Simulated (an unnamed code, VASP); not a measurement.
## One calculation of Pd, two programs

INCAR

```
SYSTEM = Pd
PREC = Accurate
ENCUT = 520
EDIFF = 1E-6
ISMEAR = 0
SIGMA = 0.1
LREAL = .False.
LASPH = .True.
NELM = 60
ALGO = Fast
ISIF = 2
LWAVE = .False.
LCHARG = .True.
GGA = PE
LELF = .True.
LVHAR = .True.
NBANDS = 28
```

KPOINTS

```
regular mesh
0
Gamma
  24 24 6
  0 0 0
```

POSCAR

```
Pd
1.0
    2.7241174189      0.0000000000      0.0000000000
   -1.3620587095      2.3591548877      0.0000000000
    0.0000000000      0.0000000000      8.9951208765
Pd
4
Direct
    0.0000000000      0.0000000000      0.0000000000
    0.3333333333      0.6666666667      0.2500000000
    0.0000000000      0.0000000000      0.5000000000
    0.6666666667      0.3333333333      0.7500000000
```

Input for the unnamed code:

```yaml
crystal:
  lattice:
    - [2.7241174189, 0.0, 0.0]
    - [-1.3620587095, 2.3591548877, 0.0]
    - [0.0, 0.0, 8.9951208765]
  atoms:
    - { symbol: Pd, position: [0.0, 0.0, 0.0] }
    - { symbol: Pd, position: [0.3333333333, 0.6666666667, 0.25] }
    - { symbol: Pd, position: [0.0, 0.0, 0.5] }
    - { symbol: Pd, position: [0.6666666667, 0.3333333333, 0.75] }
basis:
  ecutwfc: 420
kpoints:
  mp_grid: { grid: [24, 24, 6] }
hamiltonian:
  xc: pbe
scf:
  occupations: { method: gaussian, width: 0.1 }
output:
  forces: true
  stress: true
  eigenvalues: true
```

Change from the starting cell: equal strain along all axes, cell held, atoms relaxed: -2.0 %.

Alike in both runs: task single point; functional PBE; k mesh 24 × 24 × 6; occupations gaussian, width 0.1 eV; no spin polarisation.

|  | VASP | unnamed code |
| --- | --- | --- |
| version | VASP 6.6.1 | unnamed code |
| potentials or method | VASP PAW PBE potentials, release 64 (Pd) | scalar-relativistic, plane waves, PAW |
| plane-wave cutoff (eV) | 520 | 420 |
| valence electrons in the cell | 40 | 72 |

```tsv
	VASP	unnamed code	unnamed code less VASP
gap on the k mesh at the Fermi level (eV)	none	none	-
pressure (GPa)	11.6	12.0	+0.35
traceless stress, the component that is largest in VASP (GPa)	-0.17	-0.14	+0.028
```

A gap of «none» marks a metal or a gap that the smearing closes. VASP's potentials hold 40 valence electrons a cell and the unnamed code's 72, so a difference there can come from the potentials and not from the codes.

Cost of the runs:

- unnamed code: 23 s of wall time on 1 thread of an Arm Neoverse V1, started by `dft run input.yaml --threads 1 --pin off --max-ram 2560MiB --backend cpu --events-out ev --progress --plain --runs-dir out`.

Each time is that of a single run on a shared host, so it is rough. A time includes anything else that the run computed. The unnamed code was a development build.
